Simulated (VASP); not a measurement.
Input of a VASP 6.6.1 run:

Contents of INCAR:

```
SYSTEM = ZnCdO2
PREC = Accurate ; ENCUT = 700
EDIFF = 1E-6 ; ISMEAR = 0
SIGMA = 0.1 ; LREAL = .False.
LASPH = .True. ; NELM = 120
ALGO = Normal ; ISIF = 2
LWAVE = .False. ; LCHARG = .True.
GGA = PS ; LELF = .True.
LVHAR = .True. ; NBANDS = 30
GGA_COMPAT = .False.
```

File KPOINTS:

```
Automatic mesh
0
Gamma
  15 15 8
  0 0 0
```

The input POSCAR:

```
ZnCdO2
1.0
    3.3698450240      0.0000000000      0.0000000000
   -1.6849225120      2.9183713976      0.0000000000
    0.0000000000      0.0000000000      5.6137396588
Cd Zn O
1 1 2
Direct
    0.6666666667      0.3333333333      0.5107015152
    0.3333333333      0.6666666667      0.0023125197
    0.6666666667      0.3333333333      0.9005721375
    0.3333333333      0.6666666667      0.3470338275
```

Potentials or basis: VASP PAW PBE potentials, release 64 (Cd_sv_GW, Zn, O).

Command:

```console
$ cat potpaw_PBE.64/Cd_sv_GW/POTCAR potpaw_PBE.64/Zn/POTCAR potpaw_PBE.64/O/POTCAR > POTCAR
$ mpirun -np 1 vasp_std > vasp.out
```

Q: Predict the largest force.

A: 0.060 eV/Å.

Q: Predict the pressure.

A: 0.3 GPa.

Forces in eV/Å, atoms in the order of the input:
```
Cd   0.000  0.000 -0.007
Zn   0.000  0.000 -0.027
O    0.000  0.000 -0.026
O    0.000  0.000  0.060
```

Caveat: the PAW data sets were made with another functional, which shifts forces and pressure a little.

Timing: the PBEsol single point behind this (4 atoms in its input) took 7.5 min (wall time) on one MPI rank of Intel Xeon Platinum 8259CL (Skylake/Cascade Lake). The host was shared with other jobs, which can slow a run.
